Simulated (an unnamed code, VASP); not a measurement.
ZnO: VASP beside the unnamed code

POSCAR

```
ZnO
1.0
    3.3647545044      0.0000000000      0.0000000000
   -1.6823772522      2.9139628783      0.0000000000
    0.0000000000      0.0000000000      4.9764103583
Zn O
2 2
Direct
    0.3333333333      0.6666666667     -0.0137324436
    0.6666666667      0.3333333333      0.4862675564
    0.3333333333      0.6666666667      0.3887324436
    0.6666666667      0.3333333333      0.8887324436
```

The input INCAR.step1:

```
SYSTEM = ZnO
PREC = Accurate
ENCUT = 520
EDIFF = 1E-5
ISMEAR = 0
SIGMA = 0.01
LREAL = .FALSE.
LASPH = .TRUE.
NELM = 60
ALGO = Normal
ISIF = 2
LWAVE = .TRUE.
NBANDS = 26
GGA = PE
KPAR = 2
```

The input INCAR.step2:

```
SYSTEM = ZnO
PREC = Accurate
ENCUT = 520
EDIFF = 1E-6
ISMEAR = 0
SIGMA = 0.01
LREAL = .FALSE.
LASPH = .TRUE.
NELM = 60
ALGO = Normal
ISIF = 2
LWAVE = .FALSE.
LCHARG = .TRUE.
GGA = PE
LHFCALC = .TRUE.
HFSCREEN = 0.2079
PRECFOCK = Normal
LVHAR = .TRUE.
NBANDS = 26
ISTART = 1
KPAR = 2
```

KPOINTS

```
regular mesh
0
G
  6 6 4
  0 0 0
```

Input for the unnamed code:

```yaml
crystal:
  lattice:
    - [3.3647545044, 0.0, 0.0]
    - [-1.6823772522, 2.9139628783, 0.0]
    - [0.0, 0.0, 4.9764103583]
  atoms:
    - { symbol: Zn, position: [0.3333333333, 0.6666666667, -0.0137324436] }
    - { symbol: Zn, position: [0.6666666667, 0.3333333333, 0.4862675564] }
    - { symbol: O, position: [0.3333333333, 0.6666666667, 0.3887324436] }
    - { symbol: O, position: [0.6666666667, 0.3333333333, 0.8887324436] }
kpoints:
  mp_grid: { grid: [6, 6, 4] }
  band_path:
    path:
      - [0.0, 0.0, 0.0]
      - [0.5, 0.0, 0.0]
      - [0.3333333333, 0.3333333333, 0.0]
      - [0.0, 0.0, 0.5]
      - [0.5, 0.0, 0.5]
      - [0.3333333333, 0.3333333333, 0.5]
    npoints: 1
hamiltonian:
  xc: hse06
scf:
  occupations: { method: fixed }
  n_extra_bands: 5
output:
  forces: true
  stress: true
  eigenvalues: true
```

Change from the starting cell: epitaxial_xy strain +4.0%.

Alike in both runs: task single point; functional HSE06; k mesh 6 × 6 × 4; no spin polarisation.

```csv
,VASP,unnamed code
version,VASP 6.6.1,unnamed code
potentials or method,"VASP PAW PBE potentials, release 64 (Zn, O)","plane waves, PAW"
plane-wave cutoff (eV),520,420
occupations,"gaussian, width 0.01 eV",fixed
valence electrons in the cell,36,36
```

|  | VASP | unnamed code | unnamed code less VASP |
| --- | --- | --- | --- |
| gap on the k mesh at the Fermi level (eV) | 2.48 | 2.52 | +0.047 |
| pressure (GPa) | -2.7 | -3.8 | -1.05 |
| traceless stress, the component that is largest in VASP (GPa) | 5.31 | 5.28 | -0.035 |
| rms of the force components (eV/Å) | 0.005 | 0.006 | +0.0001 |

Atom by atom the forces differ by 0.011 eV/Å (rms over components). The unnamed code's warnings: stress exchange threshold loose, stress scf threshold loose.
